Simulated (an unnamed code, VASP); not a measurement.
**Zr2AlN3 in VASP and in the unnamed code**

```xyz
12
Lattice="3.0936 0.0000 0.0000 -1.5468 2.6791 0.0000 0.0000 0.0000 16.2309" Properties=species:S:1:pos:R:3 pbc="T T T"
Zr    0.0000    1.7861    1.3606
Zr    0.0000    1.7861    6.7549
Zr    1.5468    0.8930    9.4760
Zr    1.5468    0.8930   14.8703
Al    0.0000    1.7861   12.1731
Al    1.5468    0.8930    4.0577
N     0.0000    0.0000    0.0000
N     0.0000    0.0000    5.2992
N     0.0000    0.0000   10.9316
N     0.0000    0.0000    2.8162
N     0.0000    0.0000    8.1154
N     0.0000    0.0000   13.4147
```

Alike in both runs: functional PBE; k mesh 12 × 12 × 4; occupations gaussian, width 0.1 eV; no spin polarisation.

The unnamed code relaxed the structure, and its values are those at the end. VASP's run is a single point on that final structure, the one shown.

|  | VASP | unnamed code |
| --- | --- | --- |
| version | VASP 6.6.1 | unnamed code |
| potentials or method | VASP PAW PBE potentials, release 64 (Zr_sv, Al, N) | scalar-relativistic, plane waves, PAW |
| plane-wave cutoff (eV) | 600 | 420 |
| valence electrons in the cell | 84 | 84 |

```csv
,VASP,unnamed code,unnamed code less VASP
gap on the k mesh at the Fermi level (eV),none,none,-
pressure (GPa),0.0,0.0,-0.04
rms of the force components (eV/Å),0.007,0.002,-0.0049
```

A gap of «none» marks a metal or a gap that the smearing closes.

How long it took:

|  | VASP | unnamed code |
| --- | --- | --- |
| wall time | not given | 258 s |
| run on | 1 core | 1 thread |
| processor | Intel Xeon 6975P-C (Granite Rapids) | AMD EPYC (Zen 3) |
| launch command | `mpirun -np 1 vasp_std > vasp.out` | `dft run input.yaml --threads 1 --pin off --max-ram 2560MiB --backend cpu --events-out ev --progress --plain --runs-dir out` |

Each run was timed once on a host shared with other jobs, which can slow it. The unnamed code's time covers its whole relaxation, of 4 steps. The unnamed code was a development build.
